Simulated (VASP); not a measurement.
# Zn in VASP: relaxation of the atoms with PBE

Aim: the relaxation of the atoms of Zn with PBE.

All numbers are computed with VASP 6.6.1; they aren't measurements. Logs are shortened: lines on timing, memory, paths and dates and some standing lists are left out, and cuts for length are marked.

## Step 1: The cell of the first run

The typed cell holds 4 atoms: a = 3.968 Å, b = 3.968 Å, c = 3.968 Å, α = 90.00°, β = 90.00°, γ = 90.00°.

This isn't the form of Zn at room conditions, which is hcp.

## Step 2: Relaxation of the atoms, PBE (15.61 Å³/atom)

INCAR

```
SYSTEM = Zn
  PREC = Accurate
  ENCUT = 520
  EDIFF = 1E-6
  ISMEAR = 0
  SIGMA = 0.1
  LREAL = .FALSE.
  LASPH = .TRUE.
  NELM = 60
  ALGO = Fast
  ISIF = 2
  LWAVE = .FALSE.
  LCHARG = .FALSE.
  GGA = PE
  IBRION = 2
  NSW = 50
  EDIFFG = -0.01
```

KPOINTS

```
Automatic mesh
0
G
  12 12 12
  0 0 0
```

POSCAR

```
Zn
1.0
    3.9676218746      0.0000000000      0.0000000000
    0.0000000000      3.9676218746      0.0000000000
    0.0000000000      0.0000000000      3.9676218746
Zn
4
Direct
   -0.0000143069     -0.0000143069     -0.0000143069
    0.5000143069      1.0000143069      0.4999856931
    0.4999856931      0.5000143069      1.0000143069
    1.0000143069      0.4999856931      0.5000143069
```

Potentials or basis: VASP PAW PBE potentials, release 64 (Zn).

The run is started by

```bash
cat potpaw_PBE.64/Zn/POTCAR > POTCAR
mpirun -np 1 vasp_std > vasp.out
```

OUTCAR:

```text
SYSTEM = Zn
   PREC = Accurate
   ENCUT = 520
   EDIFF = 1E-6
   ISMEAR = 0
   LREAL = .FALSE.
   LASPH = .TRUE.
   NELM = 60
   ISIF = 2
   GGA = PE
   IBRION = 2
   NSW = 50
   EDIFFG = -0.01

 ion  position               nearest neighbor table
   1  1.000  1.000  1.000-   2 2.81   3 2.81   4 2.81   2 2.81   4 2.81   3 2.81   3 2.81   4 2.81
                             4 2.81   2 2.81   3 2.81   2 2.81
   2  0.500  0.000  0.500-   1 2.81   3 2.81   4 2.81   1 2.81   3 2.81   4 2.81   3 2.81   4 2.81
                             1 2.81   3 2.81   1 2.81   4 2.81
   3  0.500  0.500  0.000-   1 2.81   2 2.81   4 2.81   4 2.81   2 2.81   1 2.81   4 2.81   1 2.81
                             4 2.81   2 2.81   2 2.81   1 2.81
   4  0.000  0.500  0.500-   1 2.81   2 2.81   3 2.81   3 2.81   1 2.81   2 2.81   1 2.81   1 2.81
                             2 2.81   2 2.81   3 2.81   3 2.81

  LATTYP: Found a simple cubic cell.
 ALAT       =     3.9676218746

  Lattice vectors:

 A1 = (   3.9676218746,   0.0000000000,   0.0000000000)
 A2 = (   0.0000000000,   3.9676218746,   0.0000000000)
 A3 = (   0.0000000000,   0.0000000000,   3.9676218746)

Analysis of symmetry for initial positions (statically):
=====================================================================
 Subroutine PRICEL returns:
 Original cell was already a primitive cell.

 Routine SETGRP: Setting up the symmetry group for a
 simple cubic supercell.

 Subroutine GETGRP returns: Found 12 space group operations
 (whereof  3 operations were pure point group operations)
 out of a pool of 48 trial point group operations.

The static configuration has the point symmetry C_3 .
 The point group associated with its full space group is T   .

Analysis of symmetry for dynamics (positions and initial velocities):
=====================================================================
 Subroutine PRICEL returns:
 Original cell was already a primitive cell.

 Routine SETGRP: Setting up the symmetry group for a
 simple cubic supercell.

 Subroutine GETGRP returns: Found 12 space group operations
 (whereof  3 operations were pure point group operations)
 out of a pool of 48 trial point group operations.

The dynamic configuration has the point symmetry C_3 .
 The point group associated with its full space group is T   .

[... 96 lines left out ...]
   ISPIN  =      1    spin polarized calculation?
   LNONCOLLINEAR =      F non collinear calculations
   LSORBIT =      F    spin-orbit coupling
   LASPH  =      T    aspherical Exc in radial PAW
   ENCUT  =  520.0 eV  38.22 Ry    6.18 a.u.   7.38  7.38  7.38*2*pi/ulx,y,z
   NELM   =     60;   NELMIN=  2; NELMDL= -5     # of ELM steps
   EDIFF  = 0.1E-05   stopping-criterion for ELM
   LREAL  =      F    real-space projection
   EDIFFG = -.1E-01   stopping-criterion for IOM
   NSW    =     50    number of steps for IOM
   IBRION =      2    ionic relax: 0-MD 1-quasi-New 2-CG
   NFREE  =      1    steps in history (QN), initial steepest desc. (CG)
   ISIF   =      2    stress and relaxation
   ISYM   =      2    0-nonsym 1-usesym 2-fastsym
   POTIM  = 0.5000    time-step for ionic-motion
   TEBEG  =    0.0;   TEEND  =   0.0 temperature during run
   PSTRESS=    0.0 pullay stress
   NELECT =      48.0000    total number of electrons
   NUPDOWN=      -1.0000    fix difference up-down
   EMIN   =  10.00;   EMAX   =-10.00  energy-range for DOS
   EFERMI =   0.00;   METHOD = LEGACY
   ISMEAR =     0;   SIGMA  =   0.10  broadening in eV -4-tet -1-fermi 0-gaus
   EFERMI_NEDOS =   21; number of points for ismear=-14 and -15
   IALGO  =     68    algorithm
   IMIX   =      4    mixing-type and parameters
     AMIX     =   0.40;   BMIX     =  1.00
     AMIX_MAG =   1.60;   BMIX_MAG =  1.00
  volume/ion in A,a.u.               =      15.61       105.37
  Fermi-wavevector in a.u.,A,eV,Ry     =   1.499541  2.833721 30.594370  2.248623
  Thomas-Fermi vector in A             =   2.611157
   LORBIT       =      0    0 simple, 1 ext, 2 COOP (PROOUT), +10 PAW based schemes
   GGA     = PE    functional components
   LHFCALC =     F    Hartree Fock is set to
   AEXX    =    0.0000 exact exchange contribution
   IVDW    =     0    specifies the selected vdW correction
   LEPSILON=     F    determine dielectric tensor
   LRPA    =     F    only Hartree local field effects (RPA)
 conjugate gradient relaxation of ions
 non-spin polarized calculation
 RMM-DIIS sequential band-by-band and
 Gauss-broadening in eV      SIGMA  =   0.10
  energy-cutoff  :      520.00
  volume of cell :       62.46
 maximum number of plane-waves:      1743
 NGX is ok and might be reduce to    30

 number of electron      48.0000113 magnetization

 Free energy of the ion-electron system (eV)
  ---------------------------------------------------
  ext. energy  EPLUGINS =         0.00000000
  ---------------------------------------------------
  free energy    TOTEN  =        -4.33627543 eV

  energy without entropy =       -4.32986472  energy(sigma->0) =       -4.33307007

 E-fermi :   2.8453     XC(G=0): -11.4260

 val. band max:        2.8399414409   @ k =   0.2500   0.0000   0.0000
 cond. band min:       2.8877814140   @ k =  -0.1667   0.3333   0.0833
 fundamental gap:      0.0478399731
 Fermi energy:         2.8452574236

 k-point     1 :       0.0000    0.0000    0.0000
  band No.  band energies     occupation
      1      -7.2448      2.00000
      2      -5.3086      2.00000
      3      -5.3086      2.00000
      4      -5.3086      2.00000
      5      -5.2407      2.00000
      6      -5.2407      2.00000
[... 733 lines left out ...]
     27       6.4187      0.00000
     28       7.1602      0.00000

 [... further k-points ...]
[... 5 lines left out ...]
  --------------------------------------------------------------------------------------
  -------------------------------------------------------------------------------------
  Total       -0.6031443     -0.6031443     -0.6031443     -0.0000000      0.0000000      0.0000000
  in kB      -15.4718055    -15.4718055    -15.4718055     -0.0000000      0.0000000      0.0000000
  external PRESSURE =     -15.4718055 kB  Pullay stress =       0.0000000 kB

 VOLUME and BASIS-vectors are now :
 -----------------------------------------------------------------------------
  energy-cutoff  :      520.00
  volume of cell :       62.46
      direct lattice vectors                 reciprocal lattice vectors
     3.967621875  0.000000000  0.000000000     0.252040147  0.000000000  0.000000000
     0.000000000  3.967621875  0.000000000     0.000000000  0.252040147  0.000000000
     0.000000000  0.000000000  3.967621875     0.000000000  0.000000000  0.252040147

 POSITION                                       TOTAL-FORCE (eV/Angst)
 -----------------------------------------------------------------------------------
      3.96757      3.96757      3.96757         0.000121      0.000121      0.000121
      1.98387      0.00006      1.98375        -0.000121     -0.000121      0.000121
      1.98375      1.98387      0.00006         0.000121     -0.000121     -0.000121
      0.00006      1.98375      1.98387        -0.000121      0.000121     -0.000121
 -----------------------------------------------------------------------------------
    total drift:                                0.000000      0.000000      0.000000

  FREE ENERGIE OF THE ION-ELECTRON SYSTEM (eV)
  ---------------------------------------------------
  free  energy   TOTEN  =        -4.3362754258 eV

  energy  without entropy=       -4.3298647206  energy(sigma->0) =       -4.33307007

 reached required accuracy - stopping structural energy minimisation
```

OSZICAR:

```text
N       E                     dE             d eps       ncg     rms          rms(c)
DAV:   1     0.282761122721E+03    0.28276E+03   -0.24469E+04  6712   0.271E+03
DAV:   2     0.110441919523E+02   -0.27172E+03   -0.26505E+03  6672   0.435E+02
DAV:   3    -0.453192301661E+01   -0.15576E+02   -0.15423E+02  7012   0.119E+02
DAV:   4    -0.470232466911E+01   -0.17040E+00   -0.17028E+00  7108   0.131E+01
DAV:   5    -0.470268933454E+01   -0.36467E-03   -0.36465E-03  6984   0.498E-01    0.522E+00
RMM:   6    -0.435837620771E+01    0.34431E+00   -0.19638E+00  6664   0.152E+01    0.416E+00
RMM:   7    -0.434395550452E+01    0.14421E-01   -0.56041E-02  6664   0.323E+00    0.205E+00
RMM:   8    -0.433622274373E+01    0.77328E-02   -0.13130E-02  6664   0.866E-01    0.138E-01
RMM:   9    -0.433636412067E+01   -0.14138E-03   -0.35283E-03  6664   0.810E-01    0.160E-01
RMM:  10    -0.433627085572E+01    0.93265E-04   -0.82305E-04  6664   0.287E-01    0.105E-02
RMM:  11    -0.433627509143E+01   -0.42357E-05   -0.50565E-05  6655   0.818E-02    0.442E-03
RMM:  12    -0.433627636321E+01   -0.12718E-05   -0.40322E-06  4658   0.231E-02    0.149E-02
RMM:  13    -0.433627594461E+01    0.41860E-06   -0.18431E-05  6604   0.472E-02    0.807E-03
RMM:  14    -0.433627542582E+01    0.51879E-06   -0.31895E-06  4259   0.222E-02
   1 F= -.43362754E+01 E0= -.43330701E+01  d E =-.433628E+01
```

Run time: 3.2 min. Hardware: 1 thread of AMD EPYC (Zen 3), shared host; peak memory 0.25 GiB.

What came out:

```yaml
Free_energy: -4.3363 eV
Pressure_after_relaxing: -1.5 GPa
```

Final structure:
```
Zn
1.0
     3.96762    0.00000    0.00000
     0.00000    3.96762    0.00000
     0.00000    0.00000    3.96762
Zn
4
Direct
  0.99999 0.99999 0.99999
  0.50001 0.00001 0.49999
  0.49999 0.50001 0.00001
  0.00001 0.49999 0.50001
```

Levels at points of the mesh, in eV from the Fermi level:
| k point | band 21 | band 22 | band 23 | band 24 | band 25 | band 26 | band 27 | band 28 |
| --- | --- | --- | --- | --- | --- | --- | --- | --- |
| (0.00, 0.00, 0.00) | -6.81 | -0.88 | -0.88 | -0.88 | 1.66 | 1.66 | 1.66 | 8.32 |
| (0.50, 0.00, 0.00) | -6.81 | -6.81 | 2.27 | 2.27 | 2.27 | 2.27 | 2.98 | 2.98 |
| (0.50, 0.50, 0.00) | -4.47 | -4.47 | -4.47 | -4.47 | 5.04 | 5.04 | 5.04 | 5.04 |
| (0.50, 0.50, 0.50) | -2.74 | -2.74 | -2.74 | -2.74 | -1.39 | -1.39 | -1.39 | -1.39 |

Caveat: the relaxation stopped at its first step, so nothing moved; the highest band is partly filled, so the run has too few bands.
